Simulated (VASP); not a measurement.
# Al2Au (Fm-3m) in VASP: notebook

Al2Au is run at these levels: PBE; tasks: single point.

Everything below comes from runs of VASP 6.6.1. Logs are shortened: lines on timing, memory, paths and dates and some standing lists are left out, and cuts for length are marked.

### Step 1. The cell of the first run

The structure is cubic, space group Fm-3m (No. 225). Conventional cell: a = 6.000 Å, b = 6.000 Å, c = 6.000 Å, α = 90.00°, β = 90.00°, γ = 90.00°. Within 3.4 Å of Al (site symmetry -43m) lie 4 Au at 2.60 Å and 6 Al at 3.00 Å. Within 3.4 Å of Au (site symmetry m-3m) lie 8 Al at 2.60 Å.

### Step 2. Single point, PBE

INCAR

```
ALGO = Normal
EDIFF = 1E-6
ENCUT = 500
GGA = PE
GGA_COMPAT = F
ISIF = 2
ISMEAR = 0
LASPH = T
LCHARG = F
LREAL = F
LWAVE = F
NBANDS = 16
NELM = 120
PREC = Accurate
SIGMA = 0.1
```

KPOINTS

```
k-points
0
Gamma
  10 10 10
```

POSCAR

```
Al2Au
1.0
    0.0000000000      3.0000000000      3.0000000000
    3.0000000000      0.0000000000      3.0000000000
    3.0000000000      3.0000000000      0.0000000000
Al Au
2 1
Direct
    0.2500000000      0.2500000000      0.2500000000
    0.7500000000      0.7500000000      0.7500000000
    0.0000000000      0.0000000000      0.0000000000
```

Potentials or basis: VASP PAW PBE potentials, release 64 (Al, Au).

Started as:

```sh
cat potpaw_PBE.64/Al/POTCAR potpaw_PBE.64/Au/POTCAR > POTCAR
mpirun -np 1 vasp_std > vasp.out
```

OUTCAR:

```text
EDIFF = 1E-6
   ENCUT = 500
   GGA = PE
   ISIF = 2
   ISMEAR = 0
   LASPH = T
   LREAL = F
   NELM = 120
   PREC = Accurate

 ion  position               nearest neighbor table
   1  0.250  0.250  0.250-   3 2.60   3 2.60   3 2.60   3 2.60   2 3.00   2 3.00   2 3.00   2 3.00
                             2 3.00   2 3.00
   2  0.750  0.750  0.750-   3 2.60   3 2.60   3 2.60   3 2.60   1 3.00   1 3.00   1 3.00   1 3.00
                             1 3.00   1 3.00
   3  0.000  0.000  0.000-   2 2.60   2 2.60   2 2.60   1 2.60   2 2.60   1 2.60   1 2.60   1 2.60

  LATTYP: Found a face centered cubic cell.
 ALAT       =     6.0000000000

  Lattice vectors:

 A1 = (   0.0000000000,   3.0000000000,   3.0000000000)
 A2 = (   3.0000000000,   0.0000000000,   3.0000000000)
 A3 = (   3.0000000000,   3.0000000000,   0.0000000000)

Analysis of symmetry for initial positions (statically):
=====================================================================
 Subroutine PRICEL returns:
 Original cell was already a primitive cell.

 Routine SETGRP: Setting up the symmetry group for a
 face centered cubic supercell.

 Subroutine GETGRP returns: Found 48 space group operations
 (whereof 48 operations were pure point group operations)
 out of a pool of 48 trial point group operations.

The static configuration has the point symmetry O_h .

Analysis of symmetry for dynamics (positions and initial velocities):
=====================================================================
 Subroutine PRICEL returns:
 Original cell was already a primitive cell.

 Routine SETGRP: Setting up the symmetry group for a
 face centered cubic supercell.

 Subroutine GETGRP returns: Found 48 space group operations
 (whereof 48 operations were pure point group operations)
 out of a pool of 48 trial point group operations.

The dynamic configuration has the point symmetry O_h .

 Subroutine INISYM returns: Found 48 space group operations
 (whereof 48 operations are pure point group operations),
 and found     1 'primitive' translations

----------------------------------------------------------------------------------------

                                     Primitive cell

  volume of cell :      54.0000

  direct lattice vectors                    reciprocal lattice vectors
     0.000000000  3.000000000  3.000000000    -0.166666667  0.166666667  0.166666667
     3.000000000  0.000000000  3.000000000     0.166666667 -0.166666667  0.166666667
     3.000000000  3.000000000  0.000000000     0.166666667  0.166666667 -0.166666667

  length of vectors
     4.242640687  4.242640687  4.242640687     0.288675135  0.288675135  0.288675135

  position of ions in fractional coordinates (direct lattice)
     0.250000000  0.250000000  0.250000000
     0.750000000  0.750000000  0.750000000
     0.000000000  0.000000000  0.000000000

  ion indices of the primitive-cell ions
   primitive index   ion index
                 1           1
                 2           2
                 3           3

----------------------------------------------------------------------------------------

 KPOINTS: k-points

Automatic generation of k-mesh.
 Grid dimensions read from file:
 generate k-points for:   10   10   10

 Generating k-lattice:

  Cartesian coordinates                     Fractional coordinates (reciprocal lattice)
    -0.016666667  0.016666667  0.016666667     0.100000000  0.000000000  0.000000000
     0.016666667 -0.016666667  0.016666667     0.000000000  0.100000000  0.000000000
     0.016666667  0.016666667 -0.016666667     0.000000000  0.000000000  0.100000000

  Length of vectors
     0.028867513  0.028867513  0.028867513

  Shift w.r.t. Gamma in fractional coordinates (k-lattice)
     0.000000000  0.000000000  0.000000000

 Subroutine IBZKPT returns following result:
 ===========================================

 Found     47 irreducible k-points:

 Following reciprocal coordinates:
            Coordinates               Weight
  0.000000  0.000000  0.000000      1.000000
  0.100000  0.000000  0.000000      8.000000
  0.200000  0.000000  0.000000      8.000000
  0.300000  0.000000  0.000000      8.000000
  0.400000  0.000000  0.000000      8.000000
  0.500000  0.000000  0.000000      4.000000
[... 16 lines left out ...]
  0.300000  0.300000  0.000000      6.000000
  0.400000  0.300000  0.000000     24.000000
 [... further k-points ...]
   k-points           NKPTS =     47   k-points in BZ     NKDIM =     47   number of bands    NBANDS=     16
   number of dos      NEDOS =    301   number of ions     NIONS =      3
   total plane-waves  NPLWV =  32768
   dimension x,y,z NGX =    32 NGY =   32 NGZ =   32
   dimension x,y,z NGXF=    64 NGYF=   64 NGZF=   64
   ions per type =               2   1
   NGX,Y,Z   is equivalent  to a cutoff of  12.54, 12.54, 12.54 a.u.
   NGXF,Y,Z  is equivalent  to a cutoff of  25.08, 25.08, 25.08 a.u.
 SYSTEM =  unknown system
   PREC   = accura    normal or accurate (medium, high low for compatibility)
   ISTART =      0    job   : 0-new  1-cont  2-samecut
   ICHARG =      2    charge: 1-file 2-atom 10-const
   ISPIN  =      1    spin polarized calculation?
   LNONCOLLINEAR =      F non collinear calculations
   LSORBIT =      F    spin-orbit coupling
   LASPH  =      T    aspherical Exc in radial PAW
   ENCUT  =  500.0 eV  36.75 Ry    6.06 a.u.   7.74  7.74  7.74*2*pi/ulx,y,z
   NELM   =    120;   NELMIN=  2; NELMDL= -5     # of ELM steps
   EDIFF  = 0.1E-05   stopping-criterion for ELM
   LREAL  =      F    real-space projection
   EDIFFG = 0.1E-04   stopping-criterion for IOM
   NSW    =      0    number of steps for IOM
   IBRION =     -1    ionic relax: 0-MD 1-quasi-New 2-CG
   NFREE  =      0    steps in history (QN), initial steepest desc. (CG)
   ISIF   =      2    stress and relaxation
   ISYM   =      2    0-nonsym 1-usesym 2-fastsym
   POTIM  = 0.5000    time-step for ionic-motion
   TEBEG  =    0.0;   TEEND  =   0.0 temperature during run
   PSTRESS=    0.0 pullay stress
   NELECT =      17.0000    total number of electrons
   NUPDOWN=      -1.0000    fix difference up-down
   EMIN   =  10.00;   EMAX   =-10.00  energy-range for DOS
   EFERMI =   0.00;   METHOD = LEGACY
   ISMEAR =     0;   SIGMA  =   0.10  broadening in eV -4-tet -1-fermi 0-gaus
   EFERMI_NEDOS =   21; number of points for ismear=-14 and -15
   IALGO  =     38    algorithm
   IMIX   =      4    mixing-type and parameters
     AMIX     =   0.40;   BMIX     =  1.00
     AMIX_MAG =   1.60;   BMIX_MAG =  1.00
  volume/ion in A,a.u.               =      18.00       121.47
  Fermi-wavevector in a.u.,A,eV,Ry     =   1.113679  2.104547 16.875035  1.240280
  Thomas-Fermi vector in A             =   2.250266
   LORBIT       =      0    0 simple, 1 ext, 2 COOP (PROOUT), +10 PAW based schemes
   GGA     = PE    functional components
   LHFCALC =     F    Hartree Fock is set to
   AEXX    =    0.0000 exact exchange contribution
   IVDW    =     0    specifies the selected vdW correction
   LEPSILON=     F    determine dielectric tensor
   LRPA    =     F    only Hartree local field effects (RPA)
 non-spin polarized calculation
 Gauss-broadening in eV      SIGMA  =   0.10
  energy-cutoff  :      500.00
  volume of cell :       54.00
 maximum number of plane-waves:      1390
   NGX = 15   NGY = 15   NGZ = 15

 number of electron      17.0000001 magnetization

 Free energy of the ion-electron system (eV)
  ---------------------------------------------------
  ext. energy  EPLUGINS =         0.00000000
  ---------------------------------------------------
  free energy    TOTEN  =       -12.01070238 eV

  energy without entropy =      -12.00713805  energy(sigma->0) =      -12.00892022

 E-fermi :   7.7810     XC(G=0): -10.5263

 val. band max:        7.7416888298   @ k =  -0.2000   0.1000   0.0000
 cond. band min:       7.8294085279   @ k =   0.5000   0.1000   0.0000
 fundamental gap:      0.0877196981
 Fermi energy:         7.7809782307

 k-point     1 :       0.0000    0.0000    0.0000
  band No.  band energies     occupation
      1      -2.7557      2.00000
      2       1.1982      2.00000
      3       1.1982      2.00000
      4       1.1982      2.00000
      5       2.1563      2.00000
      6       2.1563      2.00000
[... 8 lines left out ...]
     15      13.5382      0.00000
     16      13.5382      0.00000

 k-point     2 :       0.1000    0.0000    0.0000
  band No.  band energies     occupation
      1      -2.6245      2.00000
      2       1.1550      2.00000
      3       1.2313      2.00000
      4       1.2313      2.00000
      5       2.1493      2.00000
      6       2.1493      2.00000
[... 8 lines left out ...]
     15      13.2204      0.00000
     16      13.2813      0.00000

 k-point     3 :       0.2000    0.0000    0.0000
  band No.  band energies     occupation
      1      -2.2417      2.00000
      2       1.0549      2.00000
      3       1.3118      2.00000
      4       1.3118      2.00000
      5       2.1445      2.00000
      6       2.1445      2.00000
[... 8 lines left out ...]
     15      13.5616      0.00000
     16      13.7871      0.00000

 k-point     4 :       0.3000    0.0000    0.0000
  band No.  band energies     occupation
      1      -1.6539      2.00000
      2       0.9783      2.00000
      3       1.3910      2.00000
      4       1.3910      2.00000
      5       2.1759      2.00000
      6       2.1759      2.00000
[... 8 lines left out ...]
     15      14.7273      0.00000
     16      14.8529      0.00000
[... 324 lines left out ...]
 k-point    22 :      -0.2000    0.2000    0.0000
  band No.  band energies     occupation
      1      -1.4321      2.00000
      2       0.8831      2.00000
      3       1.4388      2.00000
      4       1.4908      2.00000
      5       2.0370      2.00000
      6       2.2792      2.00000
[... 8 lines left out ...]
     15      15.0944      0.00000
     16      16.7039      0.00000

 k-point    23 :       0.3000    0.3000    0.0000
  band No.  band energies     occupation
      1      -1.2122      2.00000
      2       0.7216      2.00000
      3       1.6467      2.00000
      4       1.6467      2.00000
      5       1.8003      2.00000
      6       2.3525      2.00000
[... 8 lines left out ...]
     15      15.6562      0.00000
     16      17.3267      0.00000

 k-point    24 :       0.4000    0.3000    0.0000
  band No.  band energies     occupation
      1      -0.6266      2.00000
      2       0.6431      2.00000
      3       1.5878      2.00000
      4       1.7562      2.00000
      5       1.9515      2.00000
      6       2.3833      2.00000
[... 8 lines left out ...]
     15      16.8187      0.00000
     16      18.3274      0.00000

 [... further k-points ...]

------------------------ aborting loop because EDIFF is reached ----------------------------------------

  FORCE on cell =-STRESS in cart. coord.  units (eV):
  Direction    XX          YY          ZZ          XY          YZ          ZX
  --------------------------------------------------------------------------------------
  -------------------------------------------------------------------------------------
  Total        1.0863290      1.0863290      1.0863290     -0.0000000      0.0000000      0.0000000
  in kB       32.2313292     32.2313292     32.2313292     -0.0000000      0.0000000      0.0000000
  external PRESSURE =      32.2313292 kB  Pullay stress =       0.0000000 kB

 VOLUME and BASIS-vectors are now :
 -----------------------------------------------------------------------------
  energy-cutoff  :      500.00
  volume of cell :       54.00
      direct lattice vectors                 reciprocal lattice vectors
     0.000000000  3.000000000  3.000000000    -0.166666667  0.166666667  0.166666667
     3.000000000  0.000000000  3.000000000     0.166666667 -0.166666667  0.166666667
     3.000000000  3.000000000  0.000000000     0.166666667  0.166666667 -0.166666667

 POSITION                                       TOTAL-FORCE (eV/Angst)
 -----------------------------------------------------------------------------------
      1.50000      1.50000      1.50000         0.000000      0.000000      0.000000
      4.50000      4.50000      4.50000        -0.000000     -0.000000      0.000000
      0.00000      0.00000      0.00000         0.000000      0.000000     -0.000000
 -----------------------------------------------------------------------------------
    total drift:                                0.000000     -0.000000      0.000000

  FREE ENERGIE OF THE ION-ELECTRON SYSTEM (eV)
  ---------------------------------------------------
  free  energy   TOTEN  =       -12.0107023833 eV

  energy  without entropy=      -12.0071380506  energy(sigma->0) =      -12.00892022
```

It took 23 s on 1 thread of Intel Xeon 8481C, shared host; peak memory 0.19 GiB.

Results:

```yaml
Free_energy: -12.0107 eV
Pressure: 3.2 GPa
Band_gap_on_the_k_mesh: zero (an odd number of electrons rules out a gap without spin polarisation)
```

Levels at points of the mesh, in eV from the Fermi level:
```tsv
k point	band 7	band 8	band 9	band 10	band 11	band 12
(0.00, 0.00, 0.00)	2.26	2.97	2.97	2.97	3.93	3.93
(0.50, 0.00, 0.00)	-5.43	0.37	0.37	3.31	3.62	3.83
(0.50, 0.50, 0.00)	-5.00	-2.10	-2.10	1.28	2.11	7.66
```

Caveat: the cell stands under pressure; spin-orbit coupling is left out, which moves the levels of the heavy elements.

### Step 3. Single point, PBE

INCAR

```
SYSTEM = Al2Au
ALGO = Normal ; EDIFF = 1E-6
ENCUT = 500 ; GGA = PE
GGA_COMPAT = .FALSE. ; ISIF = 2
ISMEAR = 0 ; LASPH = .TRUE.
LCHARG = .FALSE. ; LREAL = .FALSE.
LWAVE = .FALSE. ; NBANDS = 16
NELM = 120 ; PREC = Accurate
SIGMA = 0.1
```

KPOINTS

```
k-points
0
G
  12 12 12
  0 0 0
```

POSCAR is that of step 2.

Potentials or basis: VASP PAW PBE potentials, release 64 (Al, Au).

Started as:

```sh
cat potpaw_PBE.64/Al/POTCAR potpaw_PBE.64/Au/POTCAR > POTCAR
mpirun -np 1 vasp_std > vasp.out
```

Wall time 25 s (1 thread of Intel Xeon 8481C, shared host); peak memory 0.21 GiB.

The run converged. Its results:

```yaml
Free_energy: -12.0092 eV
Pressure: 3.2 GPa
Band_gap_on_the_k_mesh: zero (an odd number of electrons rules out a gap without spin polarisation)
```

Levels at points of the mesh, in eV from the Fermi level:
| k point | band 5 | band 6 | band 7 | band 8 | band 9 | band 10 | band 11 | band 12 | band 13 | band 14 |
| --- | --- | --- | --- | --- | --- | --- | --- | --- | --- | --- |
| (0.00, 0.00, 0.00) | -5.65 | -5.65 | 2.23 | 2.95 | 2.95 | 2.95 | 3.90 | 3.90 | 3.90 | 5.73 |
| (0.50, 0.00, 0.00) | -5.53 | -5.53 | -5.46 | 0.35 | 0.35 | 3.28 | 3.59 | 3.80 | 3.80 | 8.83 |
| (0.50, 0.50, 0.00) | -5.80 | -5.35 | -5.03 | -2.12 | -2.12 | 1.25 | 2.09 | 7.63 | 9.81 | 9.81 |

Caveat: the cell stands under pressure; spin-orbit coupling is left out, which moves the levels of the heavy elements.

The gap in the log of VASP goes by the Fermi energy; the results here count the filled bands.